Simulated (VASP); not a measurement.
Wanted: the native input for a VASP 6.6.1 run.

* Task: single point
* Functional: PBE
* Potentials or basis: VASP PAW PBE potentials, release 64 (Co_sv, O)
* Cutoff: 700 eV
* k mesh: 12 × 12 × 12
* Occupations: gaussian, width 0.02 eV
* Spin: no spin polarisation
* Hubbard terms: Co d U = 3.32 eV
* Dipole correction: no
* Further INCAR settings: ALGO = Normal; EDIFF = 1e-06; NBANDS = 18

The structure of CoO lies in POSCAR:

```
CoO
1.0
   -1.4666640986      1.4666640986      2.0494877602
    1.4666640986     -1.4666640986      2.0494877602
    1.4666640986      1.4666640986     -2.0494877602
Co O
1 1
Direct
    0.0000000000      0.0000000000      0.0000000000
    0.5000000000      0.5000000000      0.0000000000
```

The input as run:

INCAR

```
SYSTEM = CoO
  PREC = Accurate
  ENCUT = 700
  EDIFF = 1E-6
  ISMEAR = 0
  SIGMA = 0.02
  LREAL = .False.
  LASPH = .True.
  NELM = 200
  ALGO = Normal
  ISIF = 2
  LWAVE = .False.
  LCHARG = .True.
  LMAXMIX = 4
  LDAU = .True.
  LDAUTYPE = 2
  LDAUL = 2 -1
  LDAUU = 3.32 0
  LDAUJ = 0 0
  LDAUPRINT = 1
  GGA = PE
  LELF = .True.
  LVHAR = .True.
  NBANDS = 18
  GGA_COMPAT = .False.
```

KPOINTS

```
regular mesh
0
Gamma
  12 12 12
  0 0 0
```

Potentials or basis: VASP PAW PBE potentials, release 64 (Co_sv, O).

Launch:

```sh
$ cat potpaw_PBE.64/Co_sv/POTCAR potpaw_PBE.64/O/POTCAR > POTCAR
$ mpirun -np 1 vasp_std > vasp.out
```

It gave:

```json
{"Pressure": "-4.6 GPa", "Band gap on the k mesh": "zero (an odd number of electrons rules out a gap without spin polarisation)"}
```

Caveat: the cell stands under tension; an odd number of electrons without spin polarisation forces a metal; a magnetic or distorted state may lie lower; the run has no spin polarisation; U without spin polarisation on a metal has little footing.

Run time: 2.3 min on 1 thread of AMD EPYC 7R43 64-Core Processor (Zen 3), on a shared host, peak memory 0.18 GiB.
